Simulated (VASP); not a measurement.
# Li (a cell with a defect) in VASP: a series of runs, part 2 of 2

VASP 6.6.1. The steps go on from the part before.

**3. Single point, PBEsol**

Contents of INCAR:

```
PREC = Accurate ; ENCUT = 520
EDIFF = 1E-7 ; ISMEAR = -1
SIGMA = 0.05 ; LREAL = Auto
LASPH = True ; NELM = 100
ALGO = Normal ; ISIF = 2
LWAVE = False ; LCHARG = False
GGA = PS ; NBANDS = 40
```

Contents of KPOINTS:

```
Automatic mesh
0
Gamma
  3 3 3
```

Contents of POSCAR:

```
Li
1.0
    6.9800000000      0.0000000000      0.0000000000
    0.0000000000      6.9800000000      0.0000000000
    0.0000000000      0.0000000000      6.9800000000
Li
17
Direct
   -0.0062607450     -0.0389255014      0.0224928367
    0.5631088825     -0.0658166189     -0.2048567335
   -0.0538108883      0.5862750716     -0.0140401146
    0.0283381089     -0.0356733524      0.4775787966
    0.3092550143     -0.0153008596      0.0902292264
    0.4543839542      0.4914183381     -0.0581232092
    0.4127363897     -0.0106446991      0.4970343840
    0.6883810888      0.1383094556      0.1919484241
   -0.1422349570      0.4086389685      0.3935530086
    0.2132951289      0.5977077364      0.2412893983
    0.2099426934      0.2001719198      0.8430945559
    0.5127220630      0.5188538682      0.5145845272
    0.6173209169      0.7409885387      0.1739541547
    0.8698137536      0.2250000000      0.7651432665
    0.2181375358      0.7291404011      0.7087249284
    0.8004297994      0.6561318052      0.6109025788
    0.2012607450      0.2985100287      0.4332951289
```

Potentials or basis: VASP PAW PBE potentials, release 64 (Li_sv).

Run with:

```bash
> cat potpaw_PBE.64/Li_sv/POTCAR > POTCAR
> mpirun -np 1 vasp_std > vasp.out
```

OUTCAR:

```text
PREC = Accurate
   ENCUT = 520
   EDIFF = 1E-7
   ISMEAR = -1
   LREAL = Auto
   LASPH = True
   NELM = 100
   ISIF = 2
   GGA = PS

 ion  position               nearest neighbor table
   1  0.994  0.961  0.022-   5 2.26  11 2.57
   2  0.563  0.934  0.795-   7 2.36
   3  0.946  0.586  0.986-  10 2.58
   4  0.028  0.964  0.478-
   5  0.309  0.985  0.090-   1 2.26  11 2.39
   6  0.454  0.491  0.942-
   7  0.413  0.989  0.497-   2 2.36
   8  0.688  0.138  0.192-
   9  0.858  0.409  0.394-  16 2.33  17 2.53
  10  0.213  0.598  0.241-  17 2.48   3 2.58
  11  0.210  0.200  0.843-   5 2.39  14 2.44   1 2.57
  12  0.513  0.519  0.515-  16 2.32
  13  0.617  0.741  0.174-
  14  0.870  0.225  0.765-  11 2.44
  15  0.218  0.729  0.709-
  16  0.800  0.656  0.611-  12 2.32   9 2.33
  17  0.201  0.299  0.433-  10 2.48   9 2.53

  LATTYP: Found a simple cubic cell.
 ALAT       =     6.9800000000

  Lattice vectors:

 A1 = (   6.9800000000,   0.0000000000,   0.0000000000)
 A2 = (   0.0000000000,   6.9800000000,   0.0000000000)
 A3 = (   0.0000000000,   0.0000000000,   6.9800000000)

Analysis of symmetry for initial positions (statically):
=====================================================================
 Subroutine PRICEL returns:
 Original cell was already a primitive cell.

 Routine SETGRP: Setting up the symmetry group for a
 simple cubic supercell.

 Subroutine GETGRP returns: Found  1 space group operations
 (whereof  1 operations were pure point group operations)
 out of a pool of 48 trial point group operations.

The static configuration has the point symmetry C_1 .

Analysis of symmetry for dynamics (positions and initial velocities):
=====================================================================
 Subroutine PRICEL returns:
 Original cell was already a primitive cell.

 Routine SETGRP: Setting up the symmetry group for a
 simple cubic supercell.

 Subroutine GETGRP returns: Found  1 space group operations
 (whereof  1 operations were pure point group operations)
 out of a pool of 48 trial point group operations.

The dynamic configuration has the point symmetry C_1 .

 Subroutine INISYM returns: Found  1 space group operations
 (whereof  1 operations are pure point group operations),
 and found     1 'primitive' translations

----------------------------------------------------------------------------------------

                                     Primitive cell

  volume of cell :     340.0684

  direct lattice vectors                    reciprocal lattice vectors
     6.980000000  0.000000000  0.000000000     0.143266476  0.000000000  0.000000000
     0.000000000  6.980000000  0.000000000     0.000000000  0.143266476  0.000000000
     0.000000000  0.000000000  6.980000000     0.000000000  0.000000000  0.143266476

  length of vectors
     6.980000000  6.980000000  6.980000000     0.143266476  0.143266476  0.143266476

  position of ions in fractional coordinates (direct lattice)
     0.993739255  0.961074499  0.022492837
[... 68 lines left out ...]
  0.000000  0.000000  0.333333      2.000000
  0.333333  0.333333  0.000000      2.000000
  0.000000  0.333333  0.333333      2.000000
  0.333333  0.000000  0.333333      2.000000
 -0.333333  0.333333  0.000000      2.000000
 -0.333333  0.000000  0.333333      2.000000
  0.000000 -0.333333  0.333333      2.000000
  0.333333  0.333333  0.333333      2.000000
 -0.333333  0.333333  0.333333      2.000000
 -0.333333 -0.333333  0.333333      2.000000
  0.333333 -0.333333  0.333333      2.000000
   k-points           NKPTS =     14   k-points in BZ     NKDIM =     14   number of bands    NBANDS=     40
   number of dos      NEDOS =    301   number of ions     NIONS =     17
   total plane-waves  NPLWV = 157464
   dimension x,y,z NGX =    54 NGY =   54 NGZ =   54
   dimension x,y,z NGXF=   108 NGYF=  108 NGZF=  108
   ions per type =              17
   NGX,Y,Z   is equivalent  to a cutoff of  12.86, 12.86, 12.86 a.u.
   NGXF,Y,Z  is equivalent  to a cutoff of  25.72, 25.72, 25.72 a.u.
 SYSTEM =  unknown system
   PREC   = accura    normal or accurate (medium, high low for compatibility)
   ISTART =      0    job   : 0-new  1-cont  2-samecut
   ICHARG =      2    charge: 1-file 2-atom 10-const
   ISPIN  =      1    spin polarized calculation?
   LNONCOLLINEAR =      F non collinear calculations
   LSORBIT =      F    spin-orbit coupling
   LASPH  =      T    aspherical Exc in radial PAW
   ENCUT  =  520.0 eV  38.22 Ry    6.18 a.u.  12.98 12.98 12.98*2*pi/ulx,y,z
   NELM   =    100;   NELMIN=  2; NELMDL= -5     # of ELM steps
   EDIFF  = 0.1E-06   stopping-criterion for ELM
   LREAL  =      T    real-space projection
   EDIFFG = 0.1E-05   stopping-criterion for IOM
   NSW    =      0    number of steps for IOM
   IBRION =     -1    ionic relax: 0-MD 1-quasi-New 2-CG
   NFREE  =      0    steps in history (QN), initial steepest desc. (CG)
   ISIF   =      2    stress and relaxation
   ISYM   =      2    0-nonsym 1-usesym 2-fastsym
   POTIM  = 0.5000    time-step for ionic-motion
   TEBEG  =    0.0;   TEEND  =   0.0 temperature during run
   PSTRESS=    0.0 pullay stress
   NELECT =      51.0000    total number of electrons
   NUPDOWN=      -1.0000    fix difference up-down
   EMIN   =  10.00;   EMAX   =-10.00  energy-range for DOS
   EFERMI =   0.00;   METHOD = LEGACY
   ISMEAR =    -1;   SIGMA  =   0.05  broadening in eV -4-tet -1-fermi 0-gaus
   EFERMI_NEDOS =   21; number of points for ismear=-14 and -15
   IALGO  =     38    algorithm
   IMIX   =      4    mixing-type and parameters
     AMIX     =   0.40;   BMIX     =  1.00
     AMIX_MAG =   1.60;   BMIX_MAG =  1.00
  volume/ion in A,a.u.               =      20.00       134.99
  Fermi-wavevector in a.u.,A,eV,Ry     =   0.869780  1.643646 10.293044  0.756517
  Thomas-Fermi vector in A             =   1.988651
   LORBIT       =      0    0 simple, 1 ext, 2 COOP (PROOUT), +10 PAW based schemes
   GGA     = PS    functional components
   LHFCALC =     F    Hartree Fock is set to
   AEXX    =    0.0000 exact exchange contribution
   IVDW    =     0    specifies the selected vdW correction
   LEPSILON=     F    determine dielectric tensor
   LRPA    =     F    only Hartree local field effects (RPA)
 non-spin polarized calculation
  energy-cutoff  :      520.00
  volume of cell :      340.07
 maximum number of plane-waves:      9180
 NGX is ok and might be reduce to    54
   NGX = 25   NGY = 25   NGZ = 25

 number of electron      51.0000002 magnetization

 Free energy of the ion-electron system (eV)
  ---------------------------------------------------
  ext. energy  EPLUGINS =         0.00000000
  ---------------------------------------------------
  free energy    TOTEN  =       -30.34916567 eV

  energy without entropy =      -30.30690674  energy(sigma->0) =      -30.32803620

 E-fermi :   0.6398     XC(G=0):  -7.0281

 val. band max:        0.6065303640   @ k =   0.0000  -0.3333   0.3333
 cond. band min:       0.6418863434   @ k =   0.3333   0.0000   0.3333
 fundamental gap:      0.0353559794
 Fermi energy:         0.6397970707

 k-point     1 :       0.0000    0.0000    0.0000
  band No.  band energies     occupation
      1     -45.6299      2.00000
      2     -45.5819      2.00000
      3     -45.5795      2.00000
      4     -45.5611      2.00000
      5     -45.5559      2.00000
      6     -45.5332      2.00000
[... 549 lines left out ...]
     36       3.4992      0.00000
     37       4.0116      0.00000
 [bands above 37 left out]

------------------------ aborting loop because EDIFF is reached ----------------------------------------

  FORCE on cell =-STRESS in cart. coord.  units (eV):
  Direction    XX          YY          ZZ          XY          YZ          ZX
  --------------------------------------------------------------------------------------
  -------------------------------------------------------------------------------------
  Total        6.1778097      1.3649032      0.1197637      1.7433373     -2.0832873      2.1617585
  in kB       29.1057530      6.4305211      0.5642474      8.2134524     -9.8150716     10.1847764
  external PRESSURE =      12.0335072 kB  Pullay stress =       0.0000000 kB

 VOLUME and BASIS-vectors are now :
 -----------------------------------------------------------------------------
  energy-cutoff  :      520.00
  volume of cell :      340.07
      direct lattice vectors                 reciprocal lattice vectors
     6.980000000  0.000000000  0.000000000     0.143266476  0.000000000  0.000000000
     0.000000000  6.980000000  0.000000000     0.000000000  0.143266476  0.000000000
     0.000000000  0.000000000  6.980000000     0.000000000  0.000000000  0.143266476

 POSITION                                       TOTAL-FORCE (eV/Angst)
 -----------------------------------------------------------------------------------
      6.93630      6.70830      0.15700        -0.821051     -0.342945      0.106628
      3.93050      6.52060      5.55010         0.499401     -0.082937      0.494738
      6.60440      4.09220      6.88200        -0.234379     -0.455520     -0.116186
      0.19780      6.73100      3.33350        -0.581290     -0.166582     -0.277018
      2.15860      6.87320      0.62980         0.620147     -0.190299      0.583836
      3.17160      3.43010      6.57430         0.337334     -0.261253     -0.095731
[... 9 lines left out ...]
      5.58700      4.57980      4.26410         0.400759      0.788665      0.540628
      1.40480      2.08360      3.02440         0.167868     -0.173961      0.013067
 -----------------------------------------------------------------------------------
    total drift:                               -0.013479      0.003278      0.011129

  FREE ENERGIE OF THE ION-ELECTRON SYSTEM (eV)
  ---------------------------------------------------
  free  energy   TOTEN  =       -30.3491656697 eV

  energy  without entropy=      -30.3069067392  energy(sigma->0) =      -30.32803620
```

It took 5.8 min on 1 thread of AMD EPYC 9R45 (Zen 5), shared host; peak memory 0.36 GiB.

What came out:

| Quantity | Value |
| --- | --- |
| Free energy | -30.3492 eV |
| Largest force | 1.037 eV/Å |

Forces in eV/Å, atoms in the order of the input:
```
Li  -0.821 -0.343  0.107
Li   0.499 -0.083  0.495
Li  -0.234 -0.456 -0.116
Li  -0.581 -0.167 -0.277
Li   0.620 -0.190  0.584
Li   0.337 -0.261 -0.096
Li   0.409  0.018 -0.543
Li  -0.194  0.345 -0.023
Li   0.109 -0.301 -0.602
Li   0.029  0.586  0.084
Li   0.410  0.593 -0.543
Li  -0.571 -0.345  0.003
Li   0.266  0.005  0.350
Li  -0.743  0.219 -0.226
Li  -0.104 -0.235  0.251
Li   0.401  0.789  0.541
Li   0.168 -0.174  0.013
```

Caveat: the cutoff is under 1.25 times the usual one of these potentials, so pressure, stress and relaxed cells hold a basis-set (Pulay) error; the PAW data sets were made with another functional, which shifts forces and pressure a little.

**4. Single point, PBEsol**

Contents of INCAR:

```
SYSTEM = Li
PREC     = Accurate       ! precision mode
ENCUT    = 520            ! plane-wave cutoff, eV
EDIFF    = 1E-6           ! SCF threshold, eV
ISMEAR   = -1             ! smearing method
SIGMA    = 0.05           ! smearing width, eV
LREAL    = Auto         
LASPH    = .TRUE.         ! aspherical terms in the spheres
NELM     = 100            ! most SCF steps
ALGO     = Normal         ! electronic algorithm
ISIF     = 2              ! what is computed and relaxed
LWAVE    = .FALSE.        ! write WAVECAR
LCHARG   = .FALSE.        ! write CHGCAR
GGA      = PS             ! functional
NBANDS   = 40             ! bands
```

Contents of KPOINTS:

```
Automatic mesh
0
G
  3 3 3
  0 0 0
```

Contents of POSCAR:

```
Li
1.0
    6.9800000000      0.0000000000      0.0000000000
    0.0000000000      6.9800000000      0.0000000000
    0.0000000000      0.0000000000      6.9800000000
Li
17
Direct
    0.0006017192     -0.1168767908     -0.0353295129
    0.6501146132     -0.1549426934     -0.1160028653
   -0.0117191977      0.4677650430     -0.0502148997
   -0.0164326648     -0.0686246418      0.5526504298
    0.2512893983     -0.0485530086      0.2303868195
    0.3107020057      0.3898280802      0.0513753582
    0.6262177650     -0.0912034384      0.4528223496
    0.5944412607      0.1878223496      0.1052148997
   -0.1273782235      0.2193123209      0.3521633238
    0.1101575931      0.6161031519      0.2679369628
    0.2615186246      0.0681232092      0.7063753582
    0.4532664756      0.4408595989      0.5484383954
    0.5590830946      0.6875214900      0.1929656160
    0.7651002865      0.2197564470      0.7377507163
    0.2826217765      0.7091117479      0.7075358166
    0.8145128940      0.5934527221      0.6475358166
    0.2633094556      0.2650573066      0.4069340974
```

Run with:

```bash
> cat potpaw_PBE.64/Li_sv/POTCAR > POTCAR
> mpirun -np 1 vasp_std > vasp.out
```

Wall time 5.2 min (1 thread of AMD EPYC 9R45 (Zen 5), shared host); peak memory 0.36 GiB.

It converged, with:

- Free energy: -29.9155 eV
- Largest force: 1.150 eV/Å

Forces on the atoms (eV/Å):
```
Li  -0.089  0.284  0.171
Li  -0.395  0.054 -0.320
Li  -0.419 -0.213 -0.071
Li  -0.076 -0.366 -0.197
Li   0.327  0.139 -0.133
Li   0.351  0.015 -0.607
Li  -0.506  0.421  0.346
Li   0.153 -0.155  0.049
Li   0.127  0.458 -0.372
Li  -0.320  0.067  0.755
Li   0.527  0.584  0.693
Li   1.020  0.442  0.296
Li   0.075 -0.780 -0.015
Li  -0.161 -0.282  0.058
Li  -0.067 -0.320  0.216
Li   0.154  0.018 -0.433
Li  -0.701 -0.367 -0.438
```

Levels at points of the mesh, in eV from the Fermi level:
```
           k point  band 21  band 22  band 23  band 24  band 25  band 26  band 27  band 28  band 29  band 30
(0.00, 0.00, 0.00)    -1.28    -1.22    -1.18    -1.09     0.10     0.31     0.42     0.54     0.81     0.91
```

Caveat: the cutoff is under 1.25 times the usual one of these potentials, so pressure, stress and relaxed cells hold a basis-set (Pulay) error; the PAW data sets were made with another functional, which shifts forces and pressure a little.
